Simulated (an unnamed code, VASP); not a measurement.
Two plane-wave programs on ScAs5

```
Sc As
1.0
     5.35704    0.00000    0.00000
    -2.67852    4.63933    0.00000
     0.00000    0.00000    5.10709
Sc As
1 5
Direct
  0.00000 0.00000 0.00000
  0.00000 0.50000 0.50000
  0.33333 0.66667 0.00000
  0.66667 0.33333 0.00000
  0.50000 0.00000 0.50000
  0.50000 0.50000 0.50000
```

Alike in both runs: task single point; functional PBE; k mesh 12 × 12 × 8; occupations gaussian, width 0.1 eV; no spin polarisation.

|  | VASP | unnamed code |
| --- | --- | --- |
| version | VASP 6.6.1 | unnamed code |
| potentials or method | VASP PAW PBE potentials, release 64 (Sc_sv, As) | scalar-relativistic, plane waves, PAW |
| plane-wave cutoff (eV) | 520 | 420 |
| valence electrons in the cell | 36 | 86 |

VASP gave:

* gap on the k mesh at the Fermi level (eV): none
* pressure (GPa): 0.2
* traceless stress, the component that is largest in VASP (GPa): -0.06

Estimate the unnamed code's values.

gap on the k mesh at the Fermi level (eV): none; pressure (GPa): 0.0; traceless stress, the component that is largest in VASP (GPa): 0.00.

A gap of «none» marks a metal or a gap that the smearing closes. The functional is the same, so the differences come from potentials, cutoffs and numerics. VASP's potentials hold 36 valence electrons a cell and the unnamed code's 86, so a difference there can come from the potentials and not from the codes.

Time and hardware:

|  | VASP | unnamed code |
| --- | --- | --- |
| wall time | not given | 146 s |
| run on | 1 core | 1 thread |
| processor | Intel Xeon Platinum 8259CL (Skylake/Cascade Lake) | Arm Neoverse V1 |
| launch command | `mpirun -np 1 vasp_std > vasp.out` | `dft run input.yaml --threads 1 --pin off --max-ram 2560MiB --backend cpu --events-out ev --progress --plain --runs-dir out` |

Each time is that of a single run on a shared host, so it is rough. A run may also have computed things that aren't shown. The unnamed code was a development build. These times show the scale of the cost.
